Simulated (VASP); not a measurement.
Set up this calculation in VASP 6.6.1, as the native input.

```yaml
Task: single point
Functional: r2SCAN
Potentials_or_basis: VASP PAW PBE potentials, release 64 (Pt)
Cutoff: 550 eV
k_mesh: 14 × 14 × 14
Occupations: fermi-dirac, width 0.1 eV
Spin: no spin polarisation
Dipole_correction: no
Further_INCAR_settings: ALGO = Normal; EDIFF = 1e-06; NBANDS = 11
```

Crystal: Pt.

```
CELL_PARAMETERS angstrom
0.00000 1.97045 1.97045
1.97045 0.00000 1.97045
1.97045 1.97045 0.00000
ATOMIC_POSITIONS crystal
Pt 0.00000 0.00000 0.00000
```

The input as run:

POSCAR

```
Pt
1.0
    0.0000000000      1.9704472315      1.9704472315
    1.9704472315      0.0000000000      1.9704472315
    1.9704472315      1.9704472315      0.0000000000
Pt
1
Direct
    0.0000000000      0.0000000000      0.0000000000
```

INCAR.step1

```
PREC = Accurate ; ENCUT = 550
ISMEAR = -1 ; SIGMA = 0.1
LREAL = False ; LASPH = True
NELM = 120 ; NBANDS = 11
GGA = PE ; ALGO = Normal
EDIFF = 1E-5 ; LWAVE = True
LCHARG = False ; GGA_COMPAT = False
```

INCAR.step2

```
PREC = Accurate ; ENCUT = 550
EDIFF = 1E-6 ; ISMEAR = -1
SIGMA = 0.1 ; LREAL = False
LASPH = True ; NELM = 120
ALGO = Normal ; ISIF = 2
LWAVE = False ; LCHARG = False
METAGGA = R2SCAN ; LMIXTAU = True
NBANDS = 11 ; ISTART = 1
GGA_COMPAT = False
```

KPOINTS

```
regular mesh
0
Gamma
  14 14 14
```

Potentials or basis: VASP PAW PBE potentials, release 64 (Pt).

The run is started by

```bash
$ cat potpaw_PBE.64/Pt/POTCAR > POTCAR
$ cp INCAR.step1 INCAR
$ mpirun -np 1 vasp_std > vasp.out
$ cp INCAR.step2 INCAR
$ mpirun -np 1 vasp_std > vasp.out
```

It gave:

The pressure is 0.8 GPa and the band gap on the k mesh is zero (bands 5 and 6 overlap by 2.33 eV).

Caveat: the PAW data sets were made with another functional, which shifts forces and pressure a little; spin-orbit coupling is left out, which moves the levels of the heavy elements.

It took 42 s on 1 thread of Intel(R) Xeon(R) Processor (Emerald Rapids) (shared host), peak memory 0.16 GiB.
